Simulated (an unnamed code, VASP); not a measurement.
Two plane-wave programs on SbPbBrO2

```
CELL_PARAMETERS angstrom
2.84769 -6.43026 0.00000
2.84769 6.43026 0.00000
0.00000 0.00000 5.50538
ATOMIC_POSITIONS crystal
Sb 0.92483 0.07517 0.75000
Sb 0.07517 0.92483 0.25000
Pb 0.61115 0.38885 0.75000
Pb 0.38885 0.61115 0.25000
Br 0.25621 0.74379 0.75000
Br 0.74379 0.25621 0.25000
O 0.22426 0.22426 0.50000
O 0.77574 0.77574 0.50000
O 0.77574 0.77574 0.00000
O 0.22426 0.22426 0.00000
```

Alike in both runs: functional r2SCAN; k mesh 4 × 4 × 4; occupations gaussian, width 0.02 eV; no spin polarisation.

The unnamed code relaxed the structure, and its values are those at the end. VASP's run is a single point on that final structure, the one shown.

|  | VASP | unnamed code |
| --- | --- | --- |
| version | VASP 6.6.1 | unnamed code |
| potentials or method | VASP PAW PBE potentials, release 64 (Sb, Pb_d, Br, O) | scalar-relativistic, plane waves, PAW |
| plane-wave cutoff (eV) | 660 | 500 |
| valence electrons in the cell | 76 | 96 |

```csv
,VASP,unnamed code,unnamed code less VASP
gap on the k mesh at the Fermi level (eV),2.33,2.37,+0.036
least direct gap on the mesh (eV),2.33,2.37,+0.036
pressure (GPa),-0.1,0.0,+0.12
rms of the force components (eV/Å),0.020,0.001,-0.0187
```

VASP's potentials were made for PBE, not for r2SCAN. With one functional, cell and mesh, what is left measures potentials, basis and numerics. VASP's potentials hold 76 valence electrons a cell and the unnamed code's 96, so a difference there can come from the potentials and not from the codes.

Spin-orbit coupling is off throughout.

How long it took:

- unnamed code: 100 s of wall time on 2 threads of an Arm Neoverse V2, started by `dft run input.yaml --threads 2 --pin off --max-ram 5120MiB --backend cpu --events-out ev --progress --plain --runs-dir out`.

Each run was timed once on a host shared with other jobs, which can slow it. The unnamed code's time covers its whole relaxation, of 6 steps. The unnamed code was a development build.
